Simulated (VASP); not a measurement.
Wanted: the native input for a VASP 6.6.1 run.

```yaml
Task: single point
Functional: PBE
Potentials_or_basis: VASP PAW PBE potentials, release 64 (Hf_pv, H)
Cutoff: 500 eV
k_mesh: 4 × 4 × 4
Occupations: gaussian, width 0.2 eV
Spin: no spin polarisation
Dipole_correction: no
Further_INCAR_settings: ALGO = Normal; EDIFF = 1e-06; NBANDS = 26
```

The structure of Hf3H4 lies in POSCAR:

```
Hf3H4
1.0
    4.3627109060      0.0000000000      0.0000000000
    0.0000000000      4.3627109060      0.0000000000
    0.0000000000      0.0000000000      4.3627109060
Hf H
3 4
Direct
    0.0000000000      0.5000000000      0.5000000000
    0.5000000000      0.0000000000      0.5000000000
    0.5000000000      0.5000000000      0.0000000000
    0.5000000000      0.0000000000      0.0000000000
    0.0000000000      0.5000000000      0.0000000000
    0.0000000000      0.0000000000      0.5000000000
    0.5000000000      0.5000000000      0.5000000000
```

The cell was generated, and may not be a known phase.

These files were run (other wordings do the same):

INCAR

```
SYSTEM = Hf3H4
  PREC = Accurate
  ENCUT = 500
  EDIFF = 1E-6
  ISMEAR = 0
  SIGMA = 0.2
  LREAL = .FALSE.
  LASPH = .TRUE.
  NELM = 120
  ALGO = Normal
  ISIF = 2
  LWAVE = .FALSE.
  LCHARG = .FALSE.
  GGA = PE
  NBANDS = 26
  GGA_COMPAT = .FALSE.
```

KPOINTS

```
regular mesh
0
G
  4 4 4
  0 0 0
```

Potentials or basis: VASP PAW PBE potentials, release 64 (Hf_pv, H).

Launch:

```bash
$ cat potpaw_PBE.64/Hf_pv/POTCAR potpaw_PBE.64/H/POTCAR > POTCAR
$ mpirun -np 1 vasp_std > vasp.out
```

It gave:

```yaml
Pressure: -0.8 GPa
Band_gap_on_the_k_mesh: zero (bands 17 and 18 overlap by 2.35 eV)
```

Caveat: the k points lie up to 0.36 Å⁻¹ apart, too coarse for converged energies and pressures of a metal; spin-orbit coupling is left out, which moves the levels of the heavy elements.

Run time: 18 s on 1 thread of Intel Xeon 8481C (shared host), peak memory 0.18 GiB.
